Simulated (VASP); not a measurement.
# BO (P-6m2) in VASP: single point with PBE

Aim: the single point of BO with PBE.

All numbers are computed with VASP 6.6.1; they aren't measurements. Logs are shortened: lines on timing, memory, paths and dates and some standing lists are left out, and cuts for length are marked.

## Step 1: The cell of the first run

Symmetry: P-6m2, No. 187, hexagonal system. Conventional cell: a = 2.466 Å, b = 2.466 Å, c = 2.405 Å, α = 90.00°, β = 90.00°, γ = 120.00°. B (site symmetry -6m2) has 6 O at 1.86 Å and 8 B at 2.41 to 2.47 Å within 2.5 Å. O (site symmetry -6m2) has 6 B at 1.86 Å and 8 O at 2.41 to 2.47 Å within 2.5 Å.

## Step 2: Single point, PBE

File INCAR:

```
ALGO = Normal
EDIFF = 1E-6
ENCUT = 600
GGA = PE
GGA_COMPAT = False
ISIF = 2
ISMEAR = 0
LASPH = True
LCHARG = False
LREAL = False
LWAVE = False
NBANDS = 12
NELM = 120
PREC = Accurate
SIGMA = 0.1
```

File KPOINTS:

```
k-points
0
Gamma
  12 12 8
```

File POSCAR:

```
BO
1.0
    2.4658365925      0.0000000000      0.0000000000
   -1.2329182962      2.1354771307      0.0000000000
    0.0000000000      0.0000000000      2.4050502556
B O
1 1
Direct
    0.0000000000      0.0000000000      0.0000000000
    0.6666666667      0.3333333333      0.5000000000
```

Potentials or basis: VASP PAW PBE potentials, release 64 (B, O).

The run is started by

```console
> cat potpaw_PBE.64/B/POTCAR potpaw_PBE.64/O/POTCAR > POTCAR
> mpirun -np 1 vasp_std > vasp.out
```

OUTCAR:

```text
EDIFF = 1E-6
   ENCUT = 600
   GGA = PE
   ISIF = 2
   ISMEAR = 0
   LASPH = True
   LREAL = False
   NELM = 120
   PREC = Accurate

 ion  position               nearest neighbor table
   1  0.000  0.000  0.000-   2 1.86   2 1.86   2 1.86   2 1.86   2 1.86   2 1.86
   2  0.667  0.333  0.500-   1 1.86   1 1.86   1 1.86   1 1.86   1 1.86   1 1.86

  LATTYP: Found a hexagonal cell.
 ALAT       =     2.4658365925
 C/A-ratio  =     0.9753485948

  Lattice vectors:

 A1 = (   2.4658365925,   0.0000000000,   0.0000000000)
 A2 = (  -1.2329182962,   2.1354771307,   0.0000000000)
 A3 = (   0.0000000000,   0.0000000000,   2.4050502556)

Analysis of symmetry for initial positions (statically):
=====================================================================
 Subroutine PRICEL returns:
 Original cell was already a primitive cell.

 Routine SETGRP: Setting up the symmetry group for a
 hexagonal supercell.

 Subroutine GETGRP returns: Found 12 space group operations
 (whereof 12 operations were pure point group operations)
 out of a pool of 24 trial point group operations.

The static configuration has the point symmetry D_3h.

Analysis of symmetry for dynamics (positions and initial velocities):
=====================================================================
 Subroutine PRICEL returns:
 Original cell was already a primitive cell.

 Routine SETGRP: Setting up the symmetry group for a
 hexagonal supercell.

 Subroutine GETGRP returns: Found 12 space group operations
 (whereof 12 operations were pure point group operations)
 out of a pool of 24 trial point group operations.

The dynamic configuration has the point symmetry D_3h.

 Subroutine INISYM returns: Found 12 space group operations
 (whereof 12 operations are pure point group operations),
 and found     1 'primitive' translations

----------------------------------------------------------------------------------------

                                     Primitive cell

  volume of cell :      12.6644

  direct lattice vectors                    reciprocal lattice vectors
     2.465836593  0.000000000  0.000000000     0.405541877  0.234139712  0.000000000
    -1.232918296  2.135477131  0.000000000     0.000000000  0.468279424  0.000000000
     0.000000000  0.000000000  2.405050256     0.000000000  0.000000000  0.415791727

  length of vectors
     2.465836593  2.465836592  2.405050256     0.468279424  0.468279424  0.415791727

  position of ions in fractional coordinates (direct lattice)
     0.000000000  0.000000000  0.000000000
     0.666666667  0.333333333  0.500000000

  ion indices of the primitive-cell ions
   primitive index   ion index
                 1           1
                 2           2

----------------------------------------------------------------------------------------

 KPOINTS: k-points

Automatic generation of k-mesh.
 Grid dimensions read from file:
 generate k-points for:   12   12    8

 Generating k-lattice:

  Cartesian coordinates                     Fractional coordinates (reciprocal lattice)
     0.033795156  0.019511643  0.000000000     0.083333333  0.000000000  0.000000000
     0.000000000  0.039023285  0.000000000     0.000000000  0.083333333  0.000000000
     0.000000000  0.000000000  0.051973966     0.000000000  0.000000000  0.125000000

  Length of vectors
     0.039023285  0.039023285  0.051973966

  Shift w.r.t. Gamma in fractional coordinates (k-lattice)
     0.000000000  0.000000000  0.000000000

 Subroutine IBZKPT returns following result:
 ===========================================

 Found     95 irreducible k-points:

 Following reciprocal coordinates:
            Coordinates               Weight
  0.000000  0.000000  0.000000      1.000000
  0.083333 -0.000000  0.000000      6.000000
  0.166667 -0.000000  0.000000      6.000000
  0.250000 -0.000000  0.000000      6.000000
  0.333333 -0.000000  0.000000      6.000000
  0.416667 -0.000000  0.000000      6.000000
[... 16 lines left out ...]
  0.250000 -0.000000  0.125000     12.000000
  0.333333 -0.000000  0.125000     12.000000
 [... further k-points ...]
   k-points           NKPTS =     95   k-points in BZ     NKDIM =     95   number of bands    NBANDS=     12
   number of dos      NEDOS =    301   number of ions     NIONS =      2
   total plane-waves  NPLWV =   8000
   dimension x,y,z NGX =    20 NGY =   20 NGZ =   20
   dimension x,y,z NGXF=    40 NGYF=   40 NGZF=   40
   ions per type =               1   1
   NGX,Y,Z   is equivalent  to a cutoff of  13.48, 13.48, 13.82 a.u.
   NGXF,Y,Z  is equivalent  to a cutoff of  26.97, 26.97, 27.65 a.u.
 SYSTEM =  unknown system
   PREC   = accura    normal or accurate (medium, high low for compatibility)
   ISTART =      0    job   : 0-new  1-cont  2-samecut
   ICHARG =      2    charge: 1-file 2-atom 10-const
   ISPIN  =      1    spin polarized calculation?
   LNONCOLLINEAR =      F non collinear calculations
   LSORBIT =      F    spin-orbit coupling
   LASPH  =      T    aspherical Exc in radial PAW
   ENCUT  =  600.0 eV  44.10 Ry    6.64 a.u.   4.92  4.92  4.80*2*pi/ulx,y,z
   NELM   =    120;   NELMIN=  2; NELMDL= -5     # of ELM steps
   EDIFF  = 0.1E-05   stopping-criterion for ELM
   LREAL  =      F    real-space projection
   EDIFFG = 0.1E-04   stopping-criterion for IOM
   NSW    =      0    number of steps for IOM
   IBRION =     -1    ionic relax: 0-MD 1-quasi-New 2-CG
   NFREE  =      0    steps in history (QN), initial steepest desc. (CG)
   ISIF   =      2    stress and relaxation
   ISYM   =      2    0-nonsym 1-usesym 2-fastsym
   POTIM  = 0.5000    time-step for ionic-motion
   TEBEG  =    0.0;   TEEND  =   0.0 temperature during run
   PSTRESS=    0.0 pullay stress
   NELECT =       9.0000    total number of electrons
   NUPDOWN=      -1.0000    fix difference up-down
   EMIN   =  10.00;   EMAX   =-10.00  energy-range for DOS
   EFERMI =   0.00;   METHOD = LEGACY
   ISMEAR =     0;   SIGMA  =   0.10  broadening in eV -4-tet -1-fermi 0-gaus
   EFERMI_NEDOS =   21; number of points for ismear=-14 and -15
   IALGO  =     38    algorithm
   IMIX   =      4    mixing-type and parameters
     AMIX     =   0.40;   BMIX     =  1.00
     AMIX_MAG =   1.60;   BMIX_MAG =  1.00
  volume/ion in A,a.u.               =       6.33        42.73
  Fermi-wavevector in a.u.,A,eV,Ry     =   1.460925  2.760748 29.038934  2.134301
  Thomas-Fermi vector in A             =   2.577317
   LORBIT       =      0    0 simple, 1 ext, 2 COOP (PROOUT), +10 PAW based schemes
   GGA     = PE    functional components
   LHFCALC =     F    Hartree Fock is set to
   AEXX    =    0.0000 exact exchange contribution
   IVDW    =     0    specifies the selected vdW correction
   LEPSILON=     F    determine dielectric tensor
   LRPA    =     F    only Hartree local field effects (RPA)
 non-spin polarized calculation
 Gauss-broadening in eV      SIGMA  =   0.10
  energy-cutoff  :      600.00
  volume of cell :       12.66
 maximum number of plane-waves:       441
 NGX is ok and might be reduce to    20

 number of electron       9.0000000 magnetization

 Free energy of the ion-electron system (eV)
  ---------------------------------------------------
  ext. energy  EPLUGINS =         0.00000000
  ---------------------------------------------------
  free energy    TOTEN  =        -9.97340364 eV

  energy without entropy =       -9.96969587  energy(sigma->0) =       -9.97154976

 E-fermi :  10.1686     XC(G=0): -12.9187

 val. band max:       10.1666522927   @ k =   0.4167   0.0833   0.0000
 cond. band min:      10.1831132964   @ k =   0.2500  -0.0000   0.5000
 fundamental gap:      0.0164610037
 Fermi energy:        10.1686257123

 k-point     1 :       0.0000    0.0000    0.0000
  band No.  band energies     occupation
      1     -15.7422      2.00000
      2       2.7747      2.00000
      3       4.7323      2.00000
      4       4.7323      2.00000
      5       7.0161      2.00000
      6      15.9782      0.00000
      7      15.9782      0.00000
      8      19.1774      0.00000
      9      21.6550      0.00000
     10      29.5073      0.00000
     11      33.8309      0.00000
     12      33.8309      0.00000

 k-point     2 :       0.0833   -0.0000    0.0000
  band No.  band energies     occupation
      1     -15.6043      2.00000
      2       2.8882      2.00000
      3       3.7626      2.00000
      4       4.5590      2.00000
      5       7.6401      2.00000
      6      15.6504      0.00000
      7      16.1554      0.00000
      8      18.9503      0.00000
      9      22.1641      0.00000
     10      28.8273      0.00000
     11      34.0901      0.00000
     12      35.0124      0.00000

 k-point     3 :       0.1667   -0.0000    0.0000
  band No.  band energies     occupation
      1     -15.2032      2.00000
      2       1.9437      2.00000
      3       3.2129      2.00000
      4       4.1186      2.00000
      5       8.5083      2.00000
      6      14.9934      0.00000
      7      16.5819      0.00000
      8      18.3244      0.00000
      9      23.1772      0.00000
     10      27.9177      0.00000
     11      34.9406      0.00000
     12      37.3712      0.00000

 k-point     4 :       0.2500   -0.0000    0.0000
  band No.  band energies     occupation
      1     -14.5823      2.00000
      2      -0.0437      2.00000
      3       3.5801      2.00000
      4       3.6972      2.00000
      5       9.1457      2.00000
      6      14.4616      0.00000
      7      17.0467      0.00000
      8      17.4468      0.00000
      9      23.3936      0.00000
     10      28.3127      0.00000
     11      36.5254      0.00000
     12      37.6900      0.00000

 k-point     5 :       0.3333   -0.0000    0.0000
  band No.  band energies     occupation
      1     -13.8394      2.00000
      2      -1.8865      2.00000
      3       3.0971      2.00000
      4       4.2421      2.00000
      5       9.5011      2.00000
      6      14.2679      0.00000
      7      16.5247      0.00000
      8      17.3979      0.00000
      9      22.5387      0.00000
     10      30.2485      0.00000
     11      35.8053      0.00000
     12      38.9135      0.00000
[... 228 lines left out ...]
      1     -15.3701      2.00000
      2       1.0949      2.00000
      3       4.0439      2.00000
      4       4.7059      2.00000
      5       8.8850      2.00000
      6      15.7111      0.00000
      7      16.1845      0.00000
      8      17.8727      0.00000
      9      24.0914      0.00000
     10      28.9583      0.00000
     11      32.9606      0.00000
     12      34.2290      0.00000

 k-point    22 :       0.1667   -0.0000    0.1250
  band No.  band energies     occupation
      1     -14.9710      2.00000
      2       1.2602      2.00000
      3       2.4749      2.00000
      4       4.2875      2.00000
      5       9.7054      2.00000
      6      14.9159      0.00000
      7      16.4744      0.00000
      8      17.5278      0.00000
      9      24.5206      0.00000
     10      28.2589      0.00000
     11      33.7435      0.00000
     12      36.1296      0.00000

 k-point    23 :       0.2500   -0.0000    0.1250
  band No.  band energies     occupation
      1     -14.3539      2.00000
      2       0.0884      2.00000
      3       2.2142      2.00000
      4       3.7720      2.00000
      5      10.2895      0.08740
      6      14.0334      0.00000
      7      16.7595      0.00000
      8      17.0303      0.00000
      9      24.1960      0.00000
     10      29.0699      0.00000
     11      35.1591      0.00000
     12      35.4172      0.00000

 k-point    24 :       0.3333   -0.0000    0.1250
  band No.  band energies     occupation
      1     -13.6166      2.00000
      2      -1.6723      2.00000
      3       2.7673      2.00000
      4       3.3069      2.00000
      5      10.5179      0.00000
      6      13.2586      0.00000
      7      16.6410      0.00000
      8      16.9420      0.00000
      9      23.3776      0.00000
     10      30.8772      0.00000
     11      34.4846      0.00000
     12      37.0294      0.00000

 [... further k-points ...]

------------------------ aborting loop because EDIFF is reached ----------------------------------------

  FORCE on cell =-STRESS in cart. coord.  units (eV):
  Direction    XX          YY          ZZ          XY          YZ          ZX
  --------------------------------------------------------------------------------------
  -------------------------------------------------------------------------------------
  Total        0.4836964      0.4836964      2.2546254      0.0000000      0.0000000      0.0000000
  in kB       61.1927606     61.1927606    285.2342103      0.0000000      0.0000000      0.0000000
  external PRESSURE =     135.8732438 kB  Pullay stress =       0.0000000 kB

 VOLUME and BASIS-vectors are now :
 -----------------------------------------------------------------------------
  energy-cutoff  :      600.00
  volume of cell :       12.66
      direct lattice vectors                 reciprocal lattice vectors
     2.465836593  0.000000000  0.000000000     0.405541877  0.234139712  0.000000000
    -1.232918296  2.135477131  0.000000000     0.000000000  0.468279424  0.000000000
     0.000000000  0.000000000  2.405050256     0.000000000  0.000000000  0.415791727

 POSITION                                       TOTAL-FORCE (eV/Angst)
 -----------------------------------------------------------------------------------
      0.00000      0.00000      0.00000        -0.000000      0.000000      0.000000
      1.23292      0.71183      1.20253         0.000000      0.000000      0.000000
 -----------------------------------------------------------------------------------
    total drift:                                0.000000     -0.000000      0.000000

  FREE ENERGIE OF THE ION-ELECTRON SYSTEM (eV)
  ---------------------------------------------------
  free  energy   TOTEN  =        -9.9734036448 eV

  energy  without entropy=       -9.9696958681  energy(sigma->0) =       -9.97154976
```

It took 16 s on 1 thread of Intel Xeon (Emerald Rapids), shared host; peak memory 0.13 GiB.

What came out:

```
Free energy            : -9.9734 eV
Pressure               : 13.6 GPa
Band gap on the k mesh : zero (an odd number of electrons rules out a gap without spin polarisation)
```

Caveat: the stress differs along the axes, from 6 to 29 GPa; an odd number of electrons without spin polarisation forces a metal; a magnetic or distorted state may lie lower.
